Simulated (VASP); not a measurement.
# MgH2 (Pbcn) in VASP: notebook

The runs below take MgH2 through single point, relaxation of cell and atoms, with PBEsol.

Everything below comes from runs of VASP 6.6.1. Logs are shortened: lines on timing, memory, paths and dates and some standing lists are left out, and cuts for length are marked.

**1. The cell of the first run**

Symmetry: Pbcn, No. 60, orthorhombic system. Conventional cell: a = 4.476 Å, b = 5.393 Å, c = 4.894 Å, α = 90.00°, β = 90.00°, γ = 90.00°. Mg (site symmetry 2) has 6 H at 1.90 to 1.99 Å within 2.5 Å. Within 2.5 Å of H (site symmetry 1) lie 3 Mg at 1.90 to 1.99 Å and 1 H at 2.48 Å.

**2. Single point, PBEsol**

INCAR

```
PREC     = Accurate       # precision mode
ENCUT    = 520            # plane-wave cutoff, eV
EDIFF    = 1E-6           # SCF threshold, eV
ISMEAR   = -1             # smearing method
SIGMA    = 0.03           # smearing width, eV
LREAL    = False          # projectors in reciprocal space
LASPH    = True           # aspherical terms in the spheres
NELM     = 60             # most SCF steps
ALGO     = Normal         # electronic algorithm
ISIF     = 2              # what is computed and relaxed
LWAVE    = False          # write WAVECAR
LCHARG   = False          # write CHGCAR
GGA      = PS             # functional
NBANDS   = 20             # bands
```

KPOINTS

```
regular mesh
0
Gamma
  6 4 4
```

POSCAR

```
MgH2
1.0
    4.4764602332      0.0000000000      0.0000000000
    0.0000000000      5.3934037306      0.0000000000
    0.0000000000      0.0000000000      4.8942681054
Mg H
4 8
Direct
    0.5000000000      0.8304424919      0.7500000000
    0.0000000000      0.6695575081      0.2500000000
    0.5000000000      0.1695575081      0.2500000000
    0.0000000000      0.3304424919      0.7500000000
    0.7299959819      0.8939476102      0.4211150230
    0.2299959819      0.6060523898      0.5788849770
    0.7700040181      0.6060523898      0.9211150230
    0.2700040181      0.8939476102      0.0788849770
    0.7299959819      0.1060523898      0.9211150230
    0.2299959819      0.3939476102      0.0788849770
    0.7700040181      0.3939476102      0.4211150230
    0.2700040181      0.1060523898      0.5788849770
```

Potentials or basis: VASP PAW PBE potentials, release 64 (Mg, H).

Launch:

```sh
> cat potpaw_PBE.64/Mg/POTCAR potpaw_PBE.64/H/POTCAR > POTCAR
> mpirun -np 1 vasp_std > vasp.out
```

OUTCAR:

```text
PREC = Accurate
   ENCUT = 520
   EDIFF = 1E-6
   ISMEAR = -1
   LREAL = False
   LASPH = True
   NELM = 60
   ISIF = 2
   GGA = PS

 ion  position               nearest neighbor table
   1  0.500  0.830  0.750-   6 1.90   7 1.90   5 1.94   8 1.94   9 1.99  12 1.99   3 3.06   3 3.06
                             2 3.43   2 3.43   2 3.43   2 3.43   4 3.50   4 3.50   4 3.50   4 3.50
   2  0.000  0.670  0.250-   5 1.90   8 1.90   7 1.94   6 1.94  10 1.99  11 1.99   4 3.06   4 3.06
                             1 3.43   1 3.43   1 3.43   1 3.43   3 3.50   3 3.50   3 3.50   3 3.50
   3  0.500  0.170  0.250-  10 1.90  11 1.90   9 1.94  12 1.94   5 1.99   8 1.99   1 3.06   1 3.06
                             4 3.43   4 3.43   4 3.43   4 3.43   2 3.50   2 3.50   2 3.50   2 3.50
   4  0.000  0.330  0.750-   9 1.90  12 1.90  11 1.94  10 1.94   6 1.99   7 1.99   2 3.06   2 3.06
                             3 3.43   3 3.43   3 3.43   3 3.43   1 3.50   1 3.50   1 3.50   1 3.50
   5  0.730  0.894  0.421-   2 1.90   1 1.94   3 1.99
   6  0.230  0.606  0.579-   1 1.90   2 1.94   4 1.99
   7  0.770  0.606  0.921-   1 1.90   2 1.94   4 1.99
   8  0.270  0.894  0.079-   2 1.90   1 1.94   3 1.99
   9  0.730  0.106  0.921-   4 1.90   3 1.94   1 1.99
  10  0.230  0.394  0.079-   3 1.90   4 1.94   2 1.99
  11  0.770  0.394  0.421-   3 1.90   4 1.94   2 1.99
  12  0.270  0.106  0.579-   4 1.90   3 1.94   1 1.99

  LATTYP: Found a simple orthorhombic cell.
 ALAT       =     4.4764602332
 B/A-ratio  =     1.0933344318
 C/A-ratio  =     1.2048367347

  Lattice vectors:

 A1 = (  -4.4764602332,   0.0000000000,   0.0000000000)
 A2 = (   0.0000000000,   0.0000000000,   4.8942681054)
 A3 = (   0.0000000000,   5.3934037306,   0.0000000000)

Analysis of symmetry for initial positions (statically):
=====================================================================
 Subroutine PRICEL returns:
 Original cell was already a primitive cell.

 Routine SETGRP: Setting up the symmetry group for a
 simple orthorhombic supercell.

 Subroutine GETGRP returns: Found  8 space group operations
 (whereof  2 operations were pure point group operations)
 out of a pool of  8 trial point group operations.

The static configuration has the point symmetry S_2 .
 The point group associated with its full space group is D_2h.

Analysis of symmetry for dynamics (positions and initial velocities):
=====================================================================
 Subroutine PRICEL returns:
 Original cell was already a primitive cell.

 Routine SETGRP: Setting up the symmetry group for a
 simple orthorhombic supercell.

 Subroutine GETGRP returns: Found  8 space group operations
 (whereof  2 operations were pure point group operations)
[... 134 lines left out ...]
   NELECT =      16.0000    total number of electrons
   NUPDOWN=      -1.0000    fix difference up-down
   EMIN   =  10.00;   EMAX   =-10.00  energy-range for DOS
   EFERMI =   0.00;   METHOD = LEGACY
   ISMEAR =    -1;   SIGMA  =   0.03  broadening in eV -4-tet -1-fermi 0-gaus
   EFERMI_NEDOS =   21; number of points for ismear=-14 and -15
   IALGO  =     38    algorithm
   IMIX   =      4    mixing-type and parameters
     AMIX     =   0.40;   BMIX     =  1.00
     AMIX_MAG =   1.60;   BMIX_MAG =  1.00
  volume/ion in A,a.u.               =       9.85        66.45
  Fermi-wavevector in a.u.,A,eV,Ry     =   0.840659  1.588614  9.615332  0.706707
  Thomas-Fermi vector in A             =   1.955076
   LORBIT       =      0    0 simple, 1 ext, 2 COOP (PROOUT), +10 PAW based schemes
   GGA     = PS    functional components
   LHFCALC =     F    Hartree Fock is set to
   AEXX    =    0.0000 exact exchange contribution
   IVDW    =     0    specifies the selected vdW correction
   LEPSILON=     F    determine dielectric tensor
   LRPA    =     F    only Hartree local field effects (RPA)
 non-spin polarized calculation
  energy-cutoff  :      520.00
  volume of cell :      118.16
 maximum number of plane-waves:      3208
 NGX is ok and might be reduce to    36

 number of electron      16.0000005 magnetization

 Free energy of the ion-electron system (eV)
  ---------------------------------------------------
  ext. energy  EPLUGINS =         0.00000000
  ---------------------------------------------------
  free energy    TOTEN  =       -35.50621621 eV

  energy without entropy =      -35.50621621  energy(sigma->0) =      -35.50621621

 E-fermi :   0.4096     XC(G=0):  -8.7342

 val. band max:       -0.1795862551   @ k =   0.0000   0.0000   0.0000
 cond. band min:       3.2284364608   @ k =   0.3333   0.0000   0.0000
 fundamental gap:      3.4080227159
 Fermi energy:         0.4096009694

 k-point     1 :       0.0000    0.0000    0.0000
  band No.  band energies     occupation
      1      -7.1137      2.00000
      2      -3.2733      2.00000
      3      -2.7690      2.00000
      4      -2.3354      2.00000
      5      -2.1319      2.00000
      6      -1.0881      2.00000
[... 541 lines left out ...]
     19       8.9485      0.00000
     20       8.9485      0.00000

 [... further k-points ...]
[... 5 lines left out ...]
  --------------------------------------------------------------------------------------
  -------------------------------------------------------------------------------------
  Total       -0.1780739     -0.1505898     -0.1604654      0.0000000      0.0000000      0.0000000
  in kB       -2.4144905     -2.0418347     -2.1757383      0.0000000      0.0000000      0.0000000
  external PRESSURE =      -2.2106878 kB  Pullay stress =       0.0000000 kB

 VOLUME and BASIS-vectors are now :
 -----------------------------------------------------------------------------
  energy-cutoff  :      520.00
  volume of cell :      118.16
      direct lattice vectors                 reciprocal lattice vectors
     4.476460233  0.000000000  0.000000000     0.223390793  0.000000000  0.000000000
     0.000000000  5.393403731  0.000000000     0.000000000  0.185411671  0.000000000
     0.000000000  0.000000000  4.894268105     0.000000000  0.000000000  0.204320642

 POSITION                                       TOTAL-FORCE (eV/Angst)
 -----------------------------------------------------------------------------------
      2.23823      4.47891      3.67070         0.000000      0.002163      0.000000
      0.00000      3.61119      1.22357         0.000000     -0.002163     -0.000000
      2.23823      0.91449      1.22357         0.000000     -0.002163     -0.000000
      0.00000      1.78221      3.67070         0.000000      0.002163      0.000000
      3.26780      4.82142      2.06105        -0.003317      0.001210      0.000342
      1.02957      3.26869      2.83322        -0.003317     -0.001210     -0.000342
      3.44689      3.26869      4.50818         0.003317     -0.001210      0.000342
      1.20866      4.82142      0.38608         0.003317      0.001210     -0.000342
      3.26780      0.57198      4.50818        -0.003317     -0.001210      0.000342
      1.02957      2.12472      0.38608        -0.003317      0.001210     -0.000342
      3.44689      2.12472      2.06105         0.003317      0.001210      0.000342
      1.20866      0.57198      2.83322         0.003317     -0.001210     -0.000342
 -----------------------------------------------------------------------------------
    total drift:                               -0.000000      0.000000      0.000000

  FREE ENERGIE OF THE ION-ELECTRON SYSTEM (eV)
  ---------------------------------------------------
  free  energy   TOTEN  =       -35.5062162087 eV

  energy  without entropy=      -35.5062162087  energy(sigma->0) =      -35.50621621
```

Wall time 59 s (1 thread of Intel Xeon Platinum 8259CL at 2.50GHz (Skylake/Cascade Lake), shared host); peak memory 0.25 GiB.

Results:

- Free energy: -35.5062 eV
- Pressure: -0.2 GPa
- Largest force: 0.004 eV/Å
- Band gap on the k mesh: 3.41 eV (least direct gap 3.51 eV)

Forces on the atoms (eV/Å):
```
Mg   0.000  0.002  0.000
Mg   0.000 -0.002  0.000
Mg   0.000 -0.002  0.000
Mg   0.000  0.002  0.000
H   -0.003  0.001  0.000
H   -0.003 -0.001  0.000
H    0.003 -0.001  0.000
H    0.003  0.001  0.000
H   -0.003 -0.001  0.000
H   -0.003  0.001  0.000
H    0.003  0.001  0.000
H    0.003 -0.001  0.000
```

Caveat: the PAW data sets were made with another functional, which shifts forces and pressure a little.

**3. Relaxation of cell and atoms, PBEsol**

INCAR

```
SYSTEM = MgH2
ALGO = Normal
EDIFF = 1E-6
EDIFFG = -0.01
ENCUT = 600
GGA = PS
IBRION = 2
ISIF = 3
ISMEAR = -1
LASPH = .TRUE.
LCHARG = .FALSE.
LREAL = .FALSE.
LWAVE = .FALSE.
NELM = 80
NSW = 100
PREC = Accurate
SIGMA = 0.03
```

KPOINTS

```
k-points
0
G
  6 4 4
  0 0 0
```

POSCAR

```
MgH2
1.0
    4.4790718700      0.0000000000      0.0000000000
    0.0000000000      5.3926223400      0.0000000000
    0.0000000000      0.0000000000      4.8955037800
Mg H
4 8
Direct
    0.5000000000      0.8315275700      0.7500000000
    0.0000000000      0.6684724300      0.2500000000
    0.5000000000      0.1684724300      0.2500000000
    0.0000000000      0.3315275700      0.7500000000
    0.7276925300      0.8910687200      0.4198123200
    0.2276925300      0.6089312800      0.5801876800
    0.7723074700      0.6089312800      0.9198123200
    0.2723074700      0.8910687200      0.0801876800
    0.7276925300      0.1089312800      0.9198123200
    0.2276925300      0.3910687200      0.0801876800
    0.7723074700      0.3910687200      0.4198123200
    0.2723074700      0.1089312800      0.5801876800
```

Potentials or basis: VASP PAW PBE potentials, release 64 (Mg, H).

Launch:

```sh
> cat potpaw_PBE.64/Mg/POTCAR potpaw_PBE.64/H/POTCAR > POTCAR
> mpirun -np 1 vasp_std > vasp.out
```

It took 3.3 min on 1 thread of Intel Xeon Platinum 8259CL at 2.50GHz (Skylake/Cascade Lake), shared host; peak memory 0.29 GiB.

The run converged. Its results:

- Free energy: -35.5085 eV
- Relaxed volume: 9.83 Å³/atom
- Relaxed cell: a = 4.463 Å, b = 5.395 Å, c = 4.898 Å, α = 90.00°, β = 90.00°, γ = 90.00°
- Space group after relaxing (to 0.1 Å): Pbcn (No. 60)
- Energy gained by relaxing: 0.2 meV/atom
- Ionic steps: 7
- Pressure after relaxing: 0.0 GPa
- Largest force after relaxing: 0.009 eV/Å
- Band gap on the k mesh: 3.41 eV (least direct gap 3.54 eV)

Forces in eV/Å, atoms in the order of the input:
```
Mg   0.000  0.002  0.000
Mg   0.000 -0.002  0.000
Mg   0.000 -0.002  0.000
Mg   0.000  0.002  0.000
H    0.001  0.001  0.009
H    0.001 -0.001 -0.009
H   -0.001 -0.001  0.009
H   -0.001  0.001 -0.009
H    0.001 -0.001  0.009
H    0.001  0.001 -0.009
H   -0.001  0.001  0.009
H   -0.001 -0.001 -0.009
```

Stress tensor (GPa, compression positive):
```
 0.09  0.00  0.00
 0.00 -0.01  0.00
 0.00  0.00 -0.10
```

Step by step:
```
step  energy change (eV)  largest force (eV/Å)  pressure (GPa)  volume (Å³)
   1              0.0000                0.0266           -0.02       118.25
   2             -0.0003                0.0235           -0.02       118.23
   3             -0.0009                0.0176           -0.02       118.18
   4             -0.0010                0.0334           -0.03       118.08
   5             -0.0011                0.0244           -0.03       118.12
   6             -0.0014                0.0178           -0.02       118.07
   7             -0.0018                0.0093           -0.01       117.91
```

Final structure:
```
CELL_PARAMETERS angstrom
4.46284 0.00000 0.00000
0.00000 5.39468 0.00000
0.00000 0.00000 4.89763
ATOMIC_POSITIONS crystal
Mg 0.50000 0.83087 0.75000
Mg 0.00000 0.66913 0.25000
Mg 0.50000 0.16913 0.25000
Mg 0.00000 0.33087 0.75000
H 0.72959 0.89364 0.42033
H 0.22959 0.60636 0.57967
H 0.77041 0.60636 0.92033
H 0.27041 0.89364 0.07967
H 0.72959 0.10636 0.92033
H 0.22959 0.39364 0.07967
H 0.77041 0.39364 0.42033
H 0.27041 0.10636 0.57967
```

Levels at points of the mesh, in eV from the valence-band top:
```
           k point  band 5  band 6  band 7  band 8  band 9  band 10  band 11  band 12
(0.00, 0.00, 0.00)   -1.93   -0.94   -0.26    0.00    3.54     4.27     5.62     6.36
(0.50, 0.00, 0.00)   -1.63   -1.63   -1.11   -1.11    3.69     3.69     5.34     5.34
(0.00, 0.50, 0.00)   -1.11   -1.11   -0.54   -0.54    4.57     4.57     5.11     5.11
(0.50, 0.50, 0.00)   -1.14   -1.14   -0.68   -0.68    4.77     4.77     4.91     4.91
(0.00, 0.00, 0.50)   -1.00   -1.00   -0.71   -0.71    4.67     4.67     5.05     5.05
(0.50, 0.00, 0.50)   -1.17   -1.17   -1.17   -1.17    4.07     4.07     4.07     4.07
(0.00, 0.50, 0.50)   -0.40   -0.40   -0.40   -0.40    5.86     5.86     5.86     5.86
(0.50, 0.50, 0.50)   -2.50   -2.50   -2.50   -2.50    6.88     6.88     6.88     6.88
```

Caveat: the PAW data sets were made with another functional, which shifts forces and pressure a little. A k mesh can miss the band edges.
